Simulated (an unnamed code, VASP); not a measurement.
**La2In8Rh: VASP beside the unnamed code**

File INCAR:

```
SYSTEM = La2In8Rh
PREC     = Accurate       ! precision mode
ENCUT    = 500            ! plane-wave cutoff, eV
EDIFF    = 1E-7           ! SCF threshold, eV
ISMEAR   = -1             ! smearing method
SIGMA    = 0.1            ! smearing width, eV
LREAL    = .False.        ! projectors in reciprocal space
LASPH    = .True.         ! aspherical terms in the spheres
NELM     = 200            ! most SCF steps
ALGO     = Normal         ! electronic algorithm
ISIF     = 3              ! what is computed and relaxed
LWAVE    = .False.        ! write WAVECAR
LCHARG   = .False.        ! write CHGCAR
GGA      = PS             ! functional
IBRION   = 2              ! ionic algorithm
NSW      = 80             ! ionic steps
EDIFFG   = -0.01          ! ionic threshold
GGA_COMPAT= .False.      
NELMIN   = 4            
LMAXMIX  = 6              ! l up to which the mixer works
KPAR     = 4
```

Contents of KPOINTS:

```
regular mesh
0
Gamma
  7 7 3
  0 0 0
```

File POSCAR:

```
La2In8Rh
1.0
    4.6980000000      0.0000000000      0.0000000000
    0.0000000000      4.6980000000      0.0000000000
    0.0000000000      0.0000000000     12.3440000000
La In Rh
2 8 1
Direct
    0.0000000000      0.0000000000      0.3062700000
    0.0000000000      0.0000000000      0.6937300000
    0.5000000000      0.0000000000      0.5000000000
    0.0000000000      0.5000000000      0.5000000000
    0.5000000000      0.0000000000      0.1178800000
    0.0000000000      0.5000000000      0.1178800000
    0.5000000000      0.0000000000      0.8821200000
    0.0000000000      0.5000000000      0.8821200000
    0.5000000000      0.5000000000      0.3036800000
    0.5000000000      0.5000000000      0.6963200000
    0.0000000000      0.0000000000      0.0000000000
```

Input for the unnamed code:

```yaml
crystal:
  lattice:
    - [4.698, 0.0, 0.0]
    - [0.0, 4.698, 0.0]
    - [0.0, 0.0, 12.344]
  atoms:
    - { symbol: La, position: [0.0, 0.0, 0.30627] }
    - { symbol: La, position: [0.0, 0.0, 0.69373] }
    - { symbol: In, position: [0.5, 0.0, 0.5] }
    - { symbol: In, position: [0.0, 0.5, 0.5] }
    - { symbol: In, position: [0.5, 0.0, 0.11788] }
    - { symbol: In, position: [0.0, 0.5, 0.11788] }
    - { symbol: In, position: [0.5, 0.0, 0.88212] }
    - { symbol: In, position: [0.0, 0.5, 0.88212] }
    - { symbol: In, position: [0.5, 0.5, 0.30368] }
    - { symbol: In, position: [0.5, 0.5, 0.69632] }
    - { symbol: Rh, position: [0.0, 0.0, 0.0] }
  symmetry: { tolerance: 0.0003 }
hamiltonian:
  xc: pbesol
  pseudopotentials: { kind: paw, paw: { folder: soft_1 } }
basis:
  ecutwfc: 420
magnetization:
  spin_polarized: false
scf:
  occupations: { method: fermi_dirac, width: 0.1 }
kpoints:
  mp_grid: { grid: [7, 7, 3], shift: [0, 0, 0] }
output:
  forces: true
  stress: true
  eigenvalues: true
relax:
  max_steps: 60
  cell: {}
```

Alike in both runs: task relaxation of cell and atoms; functional PBEsol; k mesh 7 × 7 × 3; occupations fermi-dirac, width 0.1 eV; no spin polarisation.

|  | VASP | unnamed code |
| --- | --- | --- |
| version | VASP 6.6.1 | unnamed code |
| potentials or method | VASP PAW PBE potentials, release 64 (La, In_d, Rh_pv) | PAW plane waves |
| plane-wave cutoff (eV) | 500 | 420 |
| valence electrons in the cell | 141 | 143 |

VASP gave:

| Property | Result |
| --- | --- |
| gap on the k mesh at the Fermi level, each at its own relaxed structure (eV) | none |
| relaxed volume (Å³/atom) | 24.40 |
| relaxed length of the cell vector where the two differ most in proportion (Å) | 12.272 |

**Question.** What did the unnamed code give for the same quantities?

**Answer.** gap on the k mesh at the Fermi level, each at its own relaxed structure (eV): none; relaxed volume (Å³/atom): 24.42; relaxed length of the cell vector where the two differ most in proportion (Å): 12.280.

VASP's potentials were made for PBE, not for PBEsol, and the unnamed code warns of the same on its side. A gap of «none» marks a metal or a gap that the smearing closes. VASP's potentials hold 141 valence electrons a cell and the unnamed code's 143, so a difference there can come from the potentials and not from the codes.

Spin-orbit coupling is off throughout.

How long it took:

- unnamed code: 31 s of wall time on 4 threads of an Intel Xeon Platinum 8488C (Sapphire Rapids), started by `dft run input.yaml --threads 4 --pin off --max-ram 10240MiB --backend cpu --events-out ev --progress --plain --runs-dir out`.

Each run was timed once on a shared host, so it is rough. The unnamed code's time covers its whole relaxation, of 5 steps. The unnamed code was a development build. These times show the scale of the cost.
